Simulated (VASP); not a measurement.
# CdPtC6N6 (Fm-3m) in VASP: notebook

CdPtC6N6 is run at these levels: PBE, r2SCAN; tasks: electric field gradients.

All numbers are computed with VASP 6.6.1; they aren't measurements. Logs are shortened: lines on timing, memory, paths and dates and some standing lists are left out, and cuts for length are marked.

**1. The cell of the first run**

The structure is cubic, space group Fm-3m (No. 225). Conventional cell: a = 10.942 Å, b = 10.942 Å, c = 10.942 Å, α = 90.00°, β = 90.00°, γ = 90.00°. Cd (site symmetry m-3m) has 6 N at 2.34 Å within 3.1 Å. Within 2.7 Å of Pt (site symmetry m-3m) lie 6 C at 2.03 Å. C (site symmetry 4mm) has 1 N at 1.10 Å within 1.5 Å. Within 1.5 Å of N (site symmetry 4mm) lie 1 C at 1.10 Å.

**2. Electric field gradients, PBE**

INCAR reads:

```
PREC = Accurate ; ENCUT = 520
EDIFF = 1E-8 ; ISMEAR = -1
SIGMA = 0.05 ; LREAL = False
LASPH = True ; NELM = 60
ALGO = Normal ; ISIF = 2
LWAVE = False ; LCHARG = False
GGA = PE ; LEFG = True
NBANDS = 51
```

KPOINTS reads:

```
Automatic mesh
0
Gamma
  5 5 5
```

POSCAR reads:

```
CdPtC6N6
1.0
    0.0000000000      5.4710500000      5.4710500000
    5.4710500000      0.0000000000      5.4710500000
    5.4710500000      5.4710500000      0.0000000000
Cd Pt C N
1 1 6 6
Direct
    0.5000000000      0.5000000000      0.5000000000
    0.0000000000      0.0000000000      0.0000000000
    0.8144000000      0.1856000000      0.1856000000
    0.1856000000      0.8144000000      0.1856000000
    0.1856000000      0.8144000000      0.8144000000
    0.8144000000      0.1856000000      0.8144000000
    0.1856000000      0.1856000000      0.8144000000
    0.8144000000      0.8144000000      0.1856000000
    0.7143000000      0.2857000000      0.2857000000
    0.2857000000      0.7143000000      0.2857000000
    0.2857000000      0.7143000000      0.7143000000
    0.7143000000      0.2857000000      0.7143000000
    0.2857000000      0.2857000000      0.7143000000
    0.7143000000      0.7143000000      0.2857000000
```

Potentials or basis: VASP PAW PBE potentials, release 64 (Cd, Pt, C, N).

Run with:

```bash
$ cat potpaw_PBE.64/Cd/POTCAR potpaw_PBE.64/Pt/POTCAR potpaw_PBE.64/C/POTCAR potpaw_PBE.64/N/POTCAR > POTCAR
$ mpirun -np 1 vasp_std > vasp.out
```

OUTCAR:

```text
PREC = Accurate
   ENCUT = 520
   EDIFF = 1E-8
   ISMEAR = -1
   LREAL = False
   LASPH = True
   NELM = 60
   ISIF = 2
   GGA = PE

 ion  position               nearest neighbor table
   1  0.500  0.500  0.500-   9 2.34  10 2.34  11 2.34  12 2.34  13 2.34  14 2.34
   2  0.000  0.000  0.000-   3 2.03   4 2.03   5 2.03   6 2.03   7 2.03   8 2.03
   3  0.814  0.186  0.186-   9 1.10   2 2.03
   4  0.186  0.814  0.186-  10 1.10   2 2.03
   5  0.186  0.814  0.814-  11 1.10   2 2.03
   6  0.814  0.186  0.814-  12 1.10   2 2.03
   7  0.186  0.186  0.814-  13 1.10   2 2.03
   8  0.814  0.814  0.186-  14 1.10   2 2.03
   9  0.714  0.286  0.286-   3 1.10   1 2.34
  10  0.286  0.714  0.286-   4 1.10   1 2.34
  11  0.286  0.714  0.714-   5 1.10   1 2.34
  12  0.714  0.286  0.714-   6 1.10   1 2.34
  13  0.286  0.286  0.714-   7 1.10   1 2.34
  14  0.714  0.714  0.286-   8 1.10   1 2.34

  LATTYP: Found a face centered cubic cell.
 ALAT       =    10.9421000000

  Lattice vectors:

 A1 = (   0.0000000000,   5.4710500000,   5.4710500000)
 A2 = (   5.4710500000,   0.0000000000,   5.4710500000)
 A3 = (   5.4710500000,   5.4710500000,   0.0000000000)

Analysis of symmetry for initial positions (statically):
=====================================================================
 Subroutine PRICEL returns:
 Original cell was already a primitive cell.

 Routine SETGRP: Setting up the symmetry group for a
 face centered cubic supercell.

 Subroutine GETGRP returns: Found 48 space group operations
 (whereof 48 operations were pure point group operations)
 out of a pool of 48 trial point group operations.

The static configuration has the point symmetry O_h .

Analysis of symmetry for dynamics (positions and initial velocities):
=====================================================================
 Subroutine PRICEL returns:
 Original cell was already a primitive cell.

 Routine SETGRP: Setting up the symmetry group for a
 face centered cubic supercell.

 Subroutine GETGRP returns: Found 48 space group operations
 (whereof 48 operations were pure point group operations)
 out of a pool of 48 trial point group operations.

The dynamic configuration has the point symmetry O_h .

[... 713 lines left out ...]
 -----------------------------------------------------------------------------------
      5.47105      5.47105      5.47105        -0.000000     -0.000000      0.000000
      0.00000      0.00000      0.00000        -0.000000     -0.000000      0.000000
      2.03085      5.47105      5.47105       -10.270628     -0.000000      0.000000
      5.47105      2.03085      5.47105        -0.000000    -10.270628      0.000000
      8.91125      5.47105      5.47105        10.270628     -0.000000      0.000000
      5.47105      8.91125      5.47105        -0.000000     10.270628      0.000000
      5.47105      5.47105      2.03085        -0.000000     -0.000000    -10.270628
      5.47105      5.47105      8.91125        -0.000000     -0.000000     10.270628
      3.12616      5.47105      5.47105         9.920689     -0.000000      0.000000
      5.47105      3.12616      5.47105        -0.000000      9.920689      0.000000
      7.81594      5.47105      5.47105        -9.920689     -0.000000      0.000000
      5.47105      7.81594      5.47105        -0.000000     -9.920689      0.000000
      5.47105      5.47105      3.12616        -0.000000     -0.000000      9.920689
      5.47105      5.47105      7.81594        -0.000000     -0.000000     -9.920689
 -----------------------------------------------------------------------------------
    total drift:                                0.000000      0.000000      0.000000

  FREE ENERGIE OF THE ION-ELECTRON SYSTEM (eV)
  ---------------------------------------------------
  free  energy   TOTEN  =      -105.6228915477 eV

  energy  without entropy=     -105.6228915477  energy(sigma->0) =     -105.62289155

 Electric field gradients (V/A^2)
---------------------------------------------------------------------
 ion       V_xx      V_yy      V_zz      V_xy      V_xz      V_yz
---------------------------------------------------------------------
   1      -0.000    -0.000     0.000     0.002     0.002     0.002
   2       0.000     0.000    -0.000     0.001     0.001     0.001
   3     -53.545    26.772    26.772     0.000     0.000    -0.000
   4      26.772   -53.545    26.772     0.000    -0.000     0.000
   5     -53.545    26.772    26.772     0.000     0.000    -0.000
   6      26.772   -53.545    26.772     0.000    -0.000     0.000
   7      26.772    26.772   -53.545    -0.000     0.000     0.000
   8      26.772    26.772   -53.545    -0.000     0.000     0.000
   9     -86.520    43.260    43.260     0.000     0.000    -0.000
  10      43.260   -86.520    43.260     0.000    -0.000     0.000
  11     -86.520    43.260    43.260     0.000     0.000    -0.000
  12      43.260   -86.520    43.260     0.000    -0.000     0.000
  13      43.260    43.260   -86.520    -0.000     0.000     0.000
  14      43.260    43.260   -86.520    -0.000     0.000     0.000
---------------------------------------------------------------------

 Electric field gradients after diagonalization (V/A^2)
 (convention: |V_zz| > |V_xx| > |V_yy|)
----------------------------------------------------------------------
 ion       V_xx      V_yy      V_zz     asymmetry (V_yy - V_xx)/ V_zz
----------------------------------------------------------------------
   1      -0.002    -0.002     0.005       0.000
   2      -0.001    -0.001     0.001       0.000
   3      26.772    26.772   -53.545       0.000
   4      26.772    26.772   -53.545       0.000
   5      26.772    26.772   -53.545       0.000
   6      26.772    26.772   -53.545       0.000
   7      26.772    26.772   -53.545       0.000
   8      26.772    26.772   -53.545       0.000
   9      43.260    43.260   -86.520       0.000
  10      43.260    43.260   -86.520       0.000
  11      43.260    43.260   -86.520       0.000
  12      43.260    43.260   -86.520       0.000
  13      43.260    43.260   -86.520       0.000
  14      43.260    43.260   -86.520       0.000
----------------------------------------------------------------------

           NMR quadrupolar parameters

 Cq : quadrupolar parameter    Cq=e*Q*V_zz/h
 eta: asymmetry parameters     (V_yy - V_xx)/ V_zz
 Q  : nuclear electric quadrupole moment in mb (millibarn)
----------------------------------------------------------------------
 ion       Cq(MHz)       eta       Q (mb)
----------------------------------------------------------------------
   1       0.000       0.000       1.000
   2       0.000       0.000       1.000
   3      -0.129       0.000       1.000
   4      -0.129       0.000       1.000
   5      -0.129       0.000       1.000
   6      -0.129       0.000       1.000
   7      -0.129       0.000       1.000
   8      -0.129       0.000       1.000
   9      -0.209       0.000       1.000
  10      -0.209       0.000       1.000
  11      -0.209       0.000       1.000
  12      -0.209       0.000       1.000
  13      -0.209       0.000       1.000
  14      -0.209       0.000       1.000
----------------------------------------------------------------------
```

OSZICAR:

```text
N       E                     dE             d eps       ncg     rms          rms(c)
DAV:   1     0.539854341015E+03    0.53985E+03   -0.34786E+04  1020   0.127E+03
DAV:   2    -0.648976148671E+02   -0.60475E+03   -0.58933E+03  1333   0.310E+02
DAV:   3    -0.125586111672E+03   -0.60688E+02   -0.60198E+02  1192   0.102E+02
[... 13 lines left out ...]
DAV:  17    -0.105622891465E+03   -0.50589E-07   -0.13121E-07  1261   0.195E-03    0.147E-03
DAV:  18    -0.105622891541E+03   -0.75449E-07   -0.66685E-08  1199   0.135E-03    0.241E-04
DAV:  19    -0.105622891567E+03   -0.26174E-07   -0.71776E-09   764   0.510E-04    0.189E-04
DAV:  20    -0.105622891555E+03    0.12087E-07   -0.10444E-09   831   0.237E-04    0.636E-05
DAV:  21    -0.105622891548E+03    0.70550E-08   -0.29870E-10   726   0.832E-05
   1 F= -.10562289E+03 E0= -.10562289E+03  d E =-.430941E-10
```

stdout:

```text
POSCAR found type information on POSCAR CdPtC N
 POSCAR found :  4 types and      14 ions
 scaLAPACK will be used
 LDA part: xc-table for (Slater+PW92), standard interpolation
 POSCAR, INCAR and KPOINTS ok, starting setup
 FFT: planning ... GRIDC
 FFT: planning ... GRID_SOFT
 FFT: planning ... GRID
 WAVECAR not read
 entering main loop
ion   1

ion   2

ion   3

ion   4

ion   5

ion   6

ion   7

ion   8

ion   9

ion  10

ion  11

ion  12

ion  13

ion  14
```

It took 7.5 min on 1 thread of Intel Xeon 8481C, shared host; peak memory 0.61 GiB.

Results:

```
Free energy                             : -105.6229 eV
Pressure                                : 10.2 GPa
Largest force                           : 10.271 eV/Å
Band gap on the k mesh                  : 5.48 eV (least direct gap 5.60 eV)
Largest electric field gradient by atom : Cd +0.0; Pt -0.0; C -53.5; N -86.5 V/Å²
```

Forces in eV/Å, atoms in the order of the input:
```
Cd    0.000   0.000   0.000
Pt    0.000   0.000   0.000
C   -10.271   0.000   0.000
C     0.000 -10.271   0.000
C    10.271   0.000   0.000
C     0.000  10.271   0.000
C     0.000   0.000 -10.271
C     0.000   0.000  10.271
N     9.921   0.000   0.000
N     0.000   9.921   0.000
N    -9.921   0.000   0.000
N     0.000  -9.921   0.000
N     0.000   0.000   9.921
N     0.000   0.000  -9.921
```

Levels at points of the mesh, in eV from the valence-band top:
```
           k point  band 34  band 35  band 36  band 37  band 38  band 39  band 40  band 41  band 42  band 43
(0.00, 0.00, 0.00)    -0.61    -0.61    -0.61    -0.47    -0.47     5.72     5.72     7.19     7.19     7.19
```

Electric field gradients, principal values (V/Å²):
| atom | least | middle | greatest (by size) |
| --- | --- | --- | --- |
| 1 Cd | -0.002 | -0.002 | 0.005 |
| 2 Pt | -0.001 | -0.001 | 0.001 |
| 3 C | 26.772 | 26.772 | -53.545 |
| 4 C | 26.772 | 26.772 | -53.545 |
| 5 C | 26.772 | 26.772 | -53.545 |
| 6 C | 26.772 | 26.772 | -53.545 |
| 7 C | 26.772 | 26.772 | -53.545 |
| 8 C | 26.772 | 26.772 | -53.545 |
| 9 N | 43.260 | 43.260 | -86.520 |
| 10 N | 43.260 | 43.260 | -86.520 |
| 11 N | 43.260 | 43.260 | -86.520 |
| 12 N | 43.260 | 43.260 | -86.520 |
| 13 N | 43.260 | 43.260 | -86.520 |
| 14 N | 43.260 | 43.260 | -86.520 |

Caveat: the cell stands under pressure; without QUAD_EFG the Cq values of the log hold for a quadrupole moment of 1 mb, not for the nuclei; spin-orbit coupling is left out, which moves the levels of the heavy elements; an odd mesh through Γ misses points on the zone boundary, where band edges can lie; forces of over 1 eV/Å act on the atoms, so gaps and moduli don't describe the material at rest. Expect the measured gap to be larger: semilocal functionals such as PBE lack the derivative discontinuity.

**3. Electric field gradients, r2SCAN**

POSCAR reads:

```
CdPtC6N6
1.0
    0.0000000000      5.4710500000      5.4710500000
    5.4710500000      0.0000000000      5.4710500000
    5.4710500000      5.4710500000      0.0000000000
Cd Pt C N
1 1 6 6
Direct
    0.5000000000      0.5000000000      0.5000000000
    0.0000000000      0.0000000000      0.0000000000
    0.8166919362      0.1833080638      0.1833080638
    0.1833080638      0.8166919362      0.1833080638
    0.1833080638      0.8166919362      0.8166919362
    0.8166919362      0.1833080638      0.8166919362
    0.1833080638      0.1833080638      0.8166919362
    0.8166919362      0.8166919362      0.1833080638
    0.7109325835      0.2890674165      0.2890674165
    0.2890674165      0.7109325835      0.2890674165
    0.2890674165      0.7109325835      0.7109325835
    0.7109325835      0.2890674165      0.7109325835
    0.2890674165      0.2890674165      0.7109325835
    0.7109325835      0.7109325835      0.2890674165
```

INCAR.step1 reads:

```
ALGO     = Normal         # electronic algorithm
EDIFF    = 1E-4           # SCF threshold, eV
ENCUT    = 520            # plane-wave cutoff, eV
GGA      = PE             # functional
ISMEAR   = -1             # smearing method
LASPH    = True           # aspherical terms in the spheres
LCHARG   = False          # write CHGCAR
LREAL    = False          # projectors in reciprocal space
LWAVE    = True           # write WAVECAR
NBANDS   = 51             # bands
NELM     = 100            # most SCF steps
PREC     = Accurate       # precision mode
SIGMA    = 0.05           # smearing width, eV
```

INCAR.step2 reads:

```
ALGO     = Normal         # electronic algorithm
EDIFF    = 1E-8           # SCF threshold, eV
ENCUT    = 520            # plane-wave cutoff, eV
ISIF     = 2              # what is computed and relaxed
ISMEAR   = -1             # smearing method
ISTART   = 1            
LASPH    = True           # aspherical terms in the spheres
LCHARG   = False          # write CHGCAR
LEFG     = True         
LMIXTAU  = True         
LREAL    = False          # projectors in reciprocal space
LWAVE    = False          # write WAVECAR
METAGGA  = R2SCAN         # meta-GGA
NBANDS   = 51             # bands
NELM     = 100            # most SCF steps
PREC     = Accurate       # precision mode
SIGMA    = 0.05           # smearing width, eV
```

KPOINTS reads:

```
k-points
0
Gamma
  5 5 5
```

Potentials or basis: VASP PAW PBE potentials, release 64 (Cd, Pt, C, N).

Run with:

```bash
$ cat potpaw_PBE.64/Cd/POTCAR potpaw_PBE.64/Pt/POTCAR potpaw_PBE.64/C/POTCAR potpaw_PBE.64/N/POTCAR > POTCAR
$ cp INCAR.step1 INCAR
$ mpirun -np 1 vasp_std > vasp.out
$ cp INCAR.step2 INCAR
$ mpirun -np 1 vasp_std > vasp.out
```

OUTCAR:

```text
EDIFF = 1E-8
   ENCUT = 520
   ISIF = 2
   ISMEAR = -1
   ISTART = 1
   LASPH = True
   LREAL = False
   METAGGA = R2SCAN
   NELM = 100
   PREC = Accurate

 ion  position               nearest neighbor table
   1  0.500  0.500  0.500-   9 2.31  10 2.31  11 2.31  12 2.31  13 2.31  14 2.31
   2  0.000  0.000  0.000-   3 2.01   4 2.01   5 2.01   6 2.01   7 2.01   8 2.01
   3  0.817  0.183  0.183-   9 1.16   2 2.01
   4  0.183  0.817  0.183-  10 1.16   2 2.01
   5  0.183  0.817  0.817-  11 1.16   2 2.01
   6  0.817  0.183  0.817-  12 1.16   2 2.01
   7  0.183  0.183  0.817-  13 1.16   2 2.01
   8  0.817  0.817  0.183-  14 1.16   2 2.01
   9  0.711  0.289  0.289-   3 1.16   1 2.31
  10  0.289  0.711  0.289-   4 1.16   1 2.31
  11  0.289  0.711  0.711-   5 1.16   1 2.31
  12  0.711  0.289  0.711-   6 1.16   1 2.31
  13  0.289  0.289  0.711-   7 1.16   1 2.31
  14  0.711  0.711  0.289-   8 1.16   1 2.31

  LATTYP: Found a face centered cubic cell.
 ALAT       =    10.9421000000

  Lattice vectors:

 A1 = (   0.0000000000,   5.4710500000,   5.4710500000)
 A2 = (   5.4710500000,   0.0000000000,   5.4710500000)
 A3 = (   5.4710500000,   5.4710500000,   0.0000000000)

Analysis of symmetry for initial positions (statically):
[... 776 lines left out ...]
   9     -73.448    36.724    36.724     0.000     0.000    -0.000
  10      36.724   -73.448    36.724     0.000    -0.000     0.000
  11     -73.448    36.724    36.724     0.000     0.000    -0.000
  12      36.724   -73.448    36.724     0.000    -0.000     0.000
  13      36.724    36.724   -73.448    -0.000     0.000     0.000
  14      36.724    36.724   -73.448    -0.000     0.000     0.000
---------------------------------------------------------------------

 Electric field gradients after diagonalization (V/A^2)
 (convention: |V_zz| > |V_xx| > |V_yy|)
----------------------------------------------------------------------
 ion       V_xx      V_yy      V_zz     asymmetry (V_yy - V_xx)/ V_zz
----------------------------------------------------------------------
   1      -0.002    -0.002     0.005       0.000
   2      -0.001    -0.001     0.001       0.000
   3      27.773    27.773   -55.546       0.000
   4      27.773    27.773   -55.546       0.000
   5      27.773    27.773   -55.546       0.000
   6      27.773    27.773   -55.546       0.000
   7      27.773    27.773   -55.546       0.000
   8      27.773    27.773   -55.546       0.000
   9      36.724    36.724   -73.448       0.000
  10      36.724    36.724   -73.448       0.000
  11      36.724    36.724   -73.448       0.000
  12      36.724    36.724   -73.448       0.000
  13      36.724    36.724   -73.448       0.000
  14      36.724    36.724   -73.448       0.000
----------------------------------------------------------------------

           NMR quadrupolar parameters

 Cq : quadrupolar parameter    Cq=e*Q*V_zz/h
 eta: asymmetry parameters     (V_yy - V_xx)/ V_zz
 Q  : nuclear electric quadrupole moment in mb (millibarn)
----------------------------------------------------------------------
 ion       Cq(MHz)       eta       Q (mb)
----------------------------------------------------------------------
   1       0.000       0.000       1.000
   2       0.000       0.000       1.000
   3      -0.134       0.000       1.000
   4      -0.134       0.000       1.000
   5      -0.134       0.000       1.000
   6      -0.134       0.000       1.000
   7      -0.134       0.000       1.000
   8      -0.134       0.000       1.000
   9      -0.178       0.000       1.000
  10      -0.178       0.000       1.000
  11      -0.178       0.000       1.000
  12      -0.178       0.000       1.000
  13      -0.178       0.000       1.000
  14      -0.178       0.000       1.000
----------------------------------------------------------------------
```

OUTCAR.step1:

```text
EDIFF = 1E-4
   ENCUT = 520
   GGA = PE
   ISMEAR = -1
   LASPH = True
   LREAL = False
[... 781 lines left out ...]
      5.47105      7.77910      5.47105         0.000000     -0.405224      0.000000
      5.47105      5.47105      3.16300         0.000000      0.000000      0.405224
      5.47105      5.47105      7.77910         0.000000      0.000000     -0.405224
 -----------------------------------------------------------------------------------
    total drift:                               -0.000000      0.000000      0.000000

  FREE ENERGIE OF THE ION-ELECTRON SYSTEM (eV)
  ---------------------------------------------------
  free  energy   TOTEN  =      -107.4613533627 eV

  energy  without entropy=     -107.4613533627  energy(sigma->0) =     -107.46135336
```

It took 22 min on 1 thread of Intel Xeon 8481C, shared host; peak memory 0.67 GiB.

Results:

| Property | Result |
| --- | --- |
| Free energy | -181.5171 eV |
| Pressure | 0.4 GPa |
| Largest force | 0.262 eV/Å |
| Band gap on the k mesh | 5.70 eV (least direct gap 5.84 eV) |
| Largest electric field gradient by atom | Cd +0.0; Pt -0.0; C -55.5; N -73.4 V/Å² |

Forces in eV/Å, atoms in the order of the input:
```
Cd   0.000  0.000  0.000
Pt   0.000  0.000  0.000
C    0.155  0.000  0.000
C    0.000  0.155  0.000
C   -0.155  0.000  0.000
C    0.000 -0.155  0.000
C    0.000  0.000  0.155
C    0.000  0.000 -0.155
N   -0.262  0.000  0.000
N    0.000 -0.262  0.000
N    0.262  0.000  0.000
N    0.000  0.262  0.000
N    0.000  0.000 -0.262
N    0.000  0.000  0.262
```

Electric field gradients, principal values (V/Å²):
```tsv
atom	least	middle	greatest (by size)
1 Cd	-0.002	-0.002	0.005
2 Pt	-0.001	-0.001	0.001
3 C	27.773	27.773	-55.546
4 C	27.773	27.773	-55.546
5 C	27.773	27.773	-55.546
6 C	27.773	27.773	-55.546
7 C	27.773	27.773	-55.546
8 C	27.773	27.773	-55.546
9 N	36.724	36.724	-73.448
10 N	36.724	36.724	-73.448
11 N	36.724	36.724	-73.448
12 N	36.724	36.724	-73.448
13 N	36.724	36.724	-73.448
14 N	36.724	36.724	-73.448
```

Caveat: without QUAD_EFG the Cq values of the log hold for a quadrupole moment of 1 mb, not for the nuclei; the PAW data sets were made with another functional, which shifts forces and pressure a little; spin-orbit coupling is left out, which moves the levels of the heavy elements; an odd mesh through Γ misses points on the zone boundary, where band edges can lie.
